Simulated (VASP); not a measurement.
Input of a VASP 6.6.1 run:

The input INCAR:

```
SYSTEM = Te2Mo
ALGO = Normal
EDIFF = 1E-6
ENCUT = 520
GGA = CA
ISIF = 2
ISMEAR = 0
LASPH = .TRUE.
LCHARG = .TRUE.
LELF = .TRUE.
LREAL = .FALSE.
LVHAR = .TRUE.
LWAVE = .FALSE.
NBANDS = 20
NELM = 80
PREC = Accurate
SIGMA = 0.05
```

Contents of KPOINTS:

```
k-points
0
G
  12 12 2
  0 0 0
```

POSCAR

```
Te2Mo
1.0
    3.4838807616      0.0000000000      0.0000000000
   -1.7419403808      3.0021186501      0.0000000000
    0.0000000000      0.0000000000     17.5198113284
Te Mo
2 1
Direct
    0.3333333333      0.6666666667      0.8975342416
    0.3333333333      0.6666666667      0.1024657584
    0.0000000000      0.0000000000      0.0000000000
```

Potentials or basis: VASP PAW LDA potentials, release 64 (Te, Mo_sv).

Run with:

```sh
$ cat potpaw_LDA.64/Te/POTCAR potpaw_LDA.64/Mo_sv/POTCAR > POTCAR
$ mpirun -np 1 vasp_std > vasp.out
```

(1) Predict the band gap on the k mesh.

(2) Estimate the largest force.

## Answers

(1) 1.22 eV.

(2) 0.037 eV/Å.

Caveat: the cell differs from its parent crystal (strain +0.0050 x Voigt [1, 0, 0, 0, 0, 0]); there is no dipole correction, which matters where the two faces differ; spin-orbit coupling is left out, which moves the levels of the heavy elements.

Cost: the LDA single point behind this (3 atoms in its input) took 3.9 min (wall time) on one MPI rank of Intel Xeon 6975P-C (Granite Rapids). The host was shared, so the time is rough.
